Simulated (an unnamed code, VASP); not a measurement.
# Two plane-wave programs on Sb2PdN4

```
CELL_PARAMETERS angstrom
-2.99699 2.99699 3.04578
2.99699 -2.99699 3.04578
2.99699 2.99699 -3.04578
ATOMIC_POSITIONS crystal
Sb 0.50000 0.00000 0.50000
Sb 0.00000 0.50000 0.50000
Pd 0.00000 0.00000 0.00000
N 0.77179 0.22820 0.00000
N 0.22821 0.22821 0.45641
N 0.22820 0.77179 0.00000
N 0.77180 0.77180 0.54359
```

Alike in both runs: task single point; functional r2SCAN; dispersion rVV10; k mesh 8 × 8 × 8; occupations fermi-dirac, width 0.03 eV; no spin polarisation.

|  | VASP | unnamed code |
| --- | --- | --- |
| version | VASP 6.6.1 | unnamed code |
| potentials or method | VASP PAW PBE potentials, release 64 (Sb, Pd, N) | plane waves, PAW |
| plane-wave cutoff (eV) | 520 | 500 |
| valence electrons in the cell | 40 | 68 |

|  | VASP | unnamed code | unnamed code less VASP |
| --- | --- | --- | --- |
| pressure (GPa) | 0.6 | 0.1 | -0.46 |
| traceless stress, the component that is largest in VASP (GPa) | -0.51 | 0.02 | +0.529 |

VASP's potentials were made for PBE, not for r2SCAN. VASP's potentials hold 40 valence electrons a cell and the unnamed code's 68, so a difference there can come from the potentials and not from the codes. The unnamed code's warnings: structure snapped to symmetry.

Neither program's run includes spin-orbit coupling.

How long it took:

- unnamed code: 11 s of wall time on 4 threads of an Arm Neoverse V2, started by `dft run input.yaml --threads 4 --pin off --max-ram 4608MiB --backend cpu --events-out ev --progress --plain --runs-dir out`.

Each time is that of a single run on a shared host, so it is rough. A time includes anything else that the run computed. The unnamed code was a development build.
